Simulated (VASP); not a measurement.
The system is Li3ZrN.

```
Li Zr N
1.0
     4.16036    0.00000    0.00000
    -2.08018    3.60298    0.00000
     0.00000    0.00000    4.64859
Li Zr N
3 1 1
Direct
  0.50000 0.00000 0.50000
  0.00000 0.50000 0.50000
  0.50000 0.50000 0.50000
  0.00000 0.00000 0.00000
  0.00000 0.00000 0.50000
```

The cell was generated, and may not be a known phase.

```yaml
Program: VASP 6.6.1
Task: relaxation of cell and atoms
Functional: PBE
Potentials_or_basis: VASP PAW PBE potentials, release 64 (Li_sv, Zr_sv, N)
Cutoff: 600 eV
k_mesh: 6 × 6 × 4
Occupations: gaussian, width 0.1 eV
Spin: no spin polarisation
```

At the start: pressure -5.0 GPa; volume 13.94 Å³/atom.

Question: How do energy, volume and symmetry change on relaxing?

Answer: Over 5 steps the energy falls by 88.6 meV/atom and the volume is 14.23 Å³/atom (+2.1 %); space group P6/mmm (No. 191, to 0.1 Å) before and after.

The path:
```
step  energy change (eV)  largest force (eV/Å)  pressure (GPa)  volume (Å³)
   1              0.0000                0.0000           -5.00        69.68
   2             -0.3569                0.0000            4.00        65.20
   3             -0.3596                0.0000            3.16        65.50
   4             -0.4070                0.0000            1.92        67.56
   5             -0.4431                0.0000            0.29        71.16
```

Final structure:
```cif
data_structure
_symmetry_space_group_name_H-M 'P 1'
_symmetry_Int_Tables_number 1
_cell_length_a 4.3916
_cell_length_b 4.3916
_cell_length_c 4.2606
_cell_angle_alpha 90.000
_cell_angle_beta 90.000
_cell_angle_gamma 120.000
_cell_volume 71.16
loop_
_atom_site_label
_atom_site_type_symbol
_atom_site_fract_x
_atom_site_fract_y
_atom_site_fract_z
_atom_site_occupancy
Li1 Li 0.50000 0.00000 0.50000 1
Li2 Li 0.00000 0.50000 0.50000 1
Li3 Li 0.50000 0.50000 0.50000 1
Zr1 Zr 0.00000 0.00000 0.00000 1
N1 N 0.00000 0.00000 0.50000 1
```

Caveat: the cutoff is under 1.25 times the usual one of these potentials, so pressure, stress and relaxed cells hold a basis-set (Pulay) error.

Time and hardware: a run of the PBE cell relaxation behind this (5 atoms in its input) took 65 s on one MPI rank of Intel Xeon 6975P-C (Granite Rapids). Command: `mpirun -np 1 vasp_std > vasp.out`. The host was shared with other jobs, which can slow a run.
